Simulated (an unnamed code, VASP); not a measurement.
# One calculation of Sn2Te3O, two programs

```
Sn Te O
1.0
    -3.08086    3.08086    5.09783
     3.08086   -3.08086    5.09783
     3.08086    3.08086   -5.09783
Sn Te O
2 3 1
Direct
  0.75000 0.25000 0.50000
  0.25000 0.75000 0.50000
  0.69455 0.69455 0.00000
  0.30545 0.30545 0.00000
  0.00000 0.00000 0.00000
  0.50000 0.50000 0.00000
```

Alike in both runs: functional PBE; k mesh 10 × 10 × 10; occupations gaussian, width 0.1 eV; no spin polarisation.

The unnamed code relaxed the structure, and its values are those at the end. VASP's run is a single point on that final structure, the one shown.

```csv
,VASP,unnamed code
version,VASP 6.6.1,unnamed code
potentials or method,"VASP PAW PBE potentials, release 64 (Sn_d, Te, O)","scalar-relativistic, plane waves, PAW"
plane-wave cutoff (eV),600,420
valence electrons in the cell,52,82
```

|  | VASP | unnamed code | unnamed code less VASP |
| --- | --- | --- | --- |
| gap on the k mesh at the Fermi level (eV) | none | none | - |
| pressure (GPa) | -0.1 | 0.0 | +0.07 |
| rms of the force components (eV/Å) | 0.006 | 0.003 | -0.0031 |

A gap of «none» marks a metal or a gap that the smearing closes. VASP's potentials hold 52 valence electrons a cell and the unnamed code's 82, so a difference there can come from the potentials and not from the codes.

Spin-orbit coupling is off throughout.

How long it took:

- unnamed code: 100 s of wall time on 1 thread of an AMD EPYC 9R45 (Zen 5), started by `dft run input.yaml --threads 1 --pin off --max-ram 2560MiB --backend cpu --events-out ev --progress --plain --runs-dir out`.

Each time is that of a single run on a host shared with other jobs, which can slow it. The unnamed code's time covers its whole relaxation, of 4 steps. The unnamed code was a development build.
